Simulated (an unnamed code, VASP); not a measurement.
**One calculation of MgZn4O, two programs**

```
CELL_PARAMETERS angstrom
2.64880 -4.05111 0.00000
2.64880 4.05111 0.00000
0.00000 0.00000 4.22898
ATOMIC_POSITIONS crystal
Mg 0.00000 0.00000 0.00000
Zn 0.33881 0.66119 0.00000
Zn 0.66119 0.33881 0.00000
Zn 0.50000 0.00000 0.50000
Zn 0.00000 0.50000 0.50000
O 0.50000 0.50000 0.50000
```

Change from the starting cell: species swapped into the DySiNi4 type (Cmmm, No. 65).

Alike in both runs: functional PBE; k mesh 4 × 4 × 4; occupations gaussian, width 0.2 eV; no spin polarisation.

The unnamed code relaxed the structure, and its values are those at the end. VASP's run is a single point on that final structure, the one shown.

|  | VASP | unnamed code |
| --- | --- | --- |
| version | VASP 6.6.1 | unnamed code |
| potentials or method | VASP PAW PBE potentials, release 64 (Mg_sv, Zn, O) | scalar-relativistic, plane waves, PAW |
| plane-wave cutoff (eV) | 840 | 420 |
| valence electrons in the cell | 64 | 64 |

|  | VASP | unnamed code | unnamed code less VASP |
| --- | --- | --- | --- |
| gap on the k mesh at the Fermi level (eV) | none | none | - |
| pressure (GPa) | 0.2 | 0.1 | -0.18 |

A gap of «none» marks a metal or a gap that the smearing closes.

The k mesh is coarse, so the values compare programs but aren't converged.

Cost of the runs:

|  | unnamed code | VASP |
| --- | --- | --- |
| wall time | 65 s | not given |
| run on | 1 thread | 1 core |
| processor | Intel Xeon at 2.5 GHz (Skylake/Cascade Lake) | Intel Xeon Platinum 8375C (Ice Lake) |
| launch command | `dft run input.yaml --threads 1 --pin off --max-ram 2560MiB --backend cpu --events-out ev --progress --plain --runs-dir out` | `mpirun -np 1 vasp_std > vasp.out` |

Each time is that of a single run on a host shared with other jobs, which can slow it. The unnamed code's time covers its whole relaxation, of 5 steps. The unnamed code was a development build. These times show the scale of the cost.
